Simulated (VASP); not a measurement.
# LuMnCdF (P4/nmm) in VASP: further runs, part 2 of 2

VASP 6.6.1.

### 3 Single point, PBE

INCAR reads:

```
SYSTEM = LuMnCdF
  PREC = Accurate
  ENCUT = 600
  EDIFF = 1E-6
  ISMEAR = -1
  SIGMA = 0.1
  LREAL = .False.
  LASPH = .True.
  NELM = 120
  ALGO = Normal
  ISIF = 2
  LWAVE = .False.
  LCHARG = .False.
  GGA = PE
  NBANDS = 67
  GGA_COMPAT = .False.
```

KPOINTS reads:

```
Automatic mesh
0
Gamma
  5 5 2
  0 0 0
```

POSCAR reads:

```
LuMnCdF
1.0
    4.1071900000      0.0000000000      0.0000000000
    0.0000000000      4.1071900000      0.0000000000
    0.0000000000      0.0000000000      9.3400840000
Lu Mn Cd F
2 2 2 2
Direct
    0.2500000000      0.2500000000      0.3334300000
    0.7500000000      0.7500000000      0.6665700000
    0.2500000000      0.7500000000      0.0000000000
    0.7500000000      0.2500000000      0.0000000000
    0.7500000000      0.7500000000      0.1444000000
    0.2500000000      0.2500000000      0.8556000000
    0.2500000000      0.7500000000      0.5000000000
    0.7500000000      0.2500000000      0.5000000000
```

Potentials or basis: VASP PAW PBE potentials, release 64 (Lu, Mn_pv, Cd, F).

The run is started by

```console
> cat potpaw_PBE.64/Lu/POTCAR potpaw_PBE.64/Mn_pv/POTCAR potpaw_PBE.64/Cd/POTCAR potpaw_PBE.64/F/POTCAR > POTCAR
> mpirun -np 1 vasp_std > vasp.out
```

OUTCAR:

```text
SYSTEM = LuMnCdF
   PREC = Accurate
   ENCUT = 600
   EDIFF = 1E-6
   ISMEAR = -1
   LREAL = .False.
   LASPH = .True.
   NELM = 120
   ISIF = 2
   GGA = PE

 ion  position               nearest neighbor table
   1  0.250  0.250  0.333-   7 2.58   8 2.58   7 2.58   8 2.58   5 3.40   5 3.40   5 3.40   5 3.40

   2  0.750  0.750  0.667-   7 2.58   8 2.58   8 2.58   7 2.58   6 3.40   6 3.40   6 3.40   6 3.40

   3  0.250  0.750  0.000-   5 2.46   6 2.46   6 2.46   5 2.46   4 2.90   4 2.90   4 2.90   4 2.90

   4  0.750  0.250  0.000-   5 2.46   6 2.46   5 2.46   6 2.46   3 2.90   3 2.90   3 2.90   3 2.90

   5  0.750  0.750  0.144-   3 2.46   4 2.46   4 2.46   3 2.46   1 3.40   1 3.40   1 3.40   1 3.40

[... 1045 lines left out ...]
  external PRESSURE =     -41.3173521 kB  Pullay stress =       0.0000000 kB

 VOLUME and BASIS-vectors are now :
 -----------------------------------------------------------------------------
  energy-cutoff  :      600.00
  volume of cell :      157.56
      direct lattice vectors                 reciprocal lattice vectors
     4.107190000  0.000000000  0.000000000     0.243475466  0.000000000  0.000000000
     0.000000000  4.107190000  0.000000000     0.000000000  0.243475466  0.000000000
     0.000000000  0.000000000  9.340084000     0.000000000  0.000000000  0.107065418

 POSITION                                       TOTAL-FORCE (eV/Angst)
 -----------------------------------------------------------------------------------
      1.02680      1.02680      3.11426        -0.000000     -0.000000     -0.792162
      3.08039      3.08039      6.22582         0.000000      0.000000      0.792162
      1.02680      3.08039      0.00000         0.000000     -0.000000     -0.000000
      3.08039      1.02680      0.00000         0.000000     -0.000000      0.000000
      3.08039      3.08039      1.34871         0.000000     -0.000000      3.417558
      1.02680      1.02680      7.99138        -0.000000     -0.000000     -3.417558
      1.02680      3.08039      4.67004         0.000000     -0.000000      0.000000
      3.08039      1.02680      4.67004         0.000000     -0.000000      0.000000
 -----------------------------------------------------------------------------------
    total drift:                                0.000000      0.000000     -0.000000

  FREE ENERGIE OF THE ION-ELECTRON SYSTEM (eV)
  ---------------------------------------------------
  free  energy   TOTEN  =       -36.7043952306 eV

  energy  without entropy=      -36.3301452495  energy(sigma->0) =      -36.51727024
```

Wall time 3.1 min (1 thread of AMD EPYC 7R13 (Zen 3), shared host); peak memory 0.38 GiB.

Results:

* Free energy: -36.7044 eV
* Pressure: -4.1 GPa
* Largest force: 3.418 eV/Å
* Band gap on the k mesh: zero (bands 57 and 58 overlap by 0.37 eV)

Forces in eV/Å, atoms in the order of the input:
```
Lu   0.000  0.000 -0.792
Lu   0.000  0.000  0.792
Mn   0.000  0.000  0.000
Mn   0.000  0.000  0.000
Cd   0.000  0.000  3.418
Cd   0.000  0.000 -3.418
F    0.000  0.000  0.000
F    0.000  0.000  0.000
```

Stress tensor (GPa, compression positive):
```
-3.38  0.00  0.00
 0.00 -3.38  0.00
 0.00  0.00 -5.64
```

Levels at points of the mesh, in eV from the Fermi level:
```
           k point  band 53  band 54  band 55  band 56  band 57  band 58  band 59  band 60  band 61  band 62
(0.00, 0.00, 0.00)    -1.27    -0.19    -0.11     0.04     0.04     0.50     0.55     1.03     1.06     1.21
(0.00, 0.00, 0.50)    -1.27    -0.01     0.04     0.04     0.13     0.44     0.46     0.82     1.03     1.20
```

Caveat: the cell stands under tension; spin-orbit coupling is left out, which moves the levels of the heavy elements; the run has no spin polarisation; forces of over 1 eV/Å act on the atoms, so gaps and moduli don't describe the material at rest. With open d or f shells a metallic result of PBE can be an artefact of self-interaction; +U or a hybrid may open a gap.
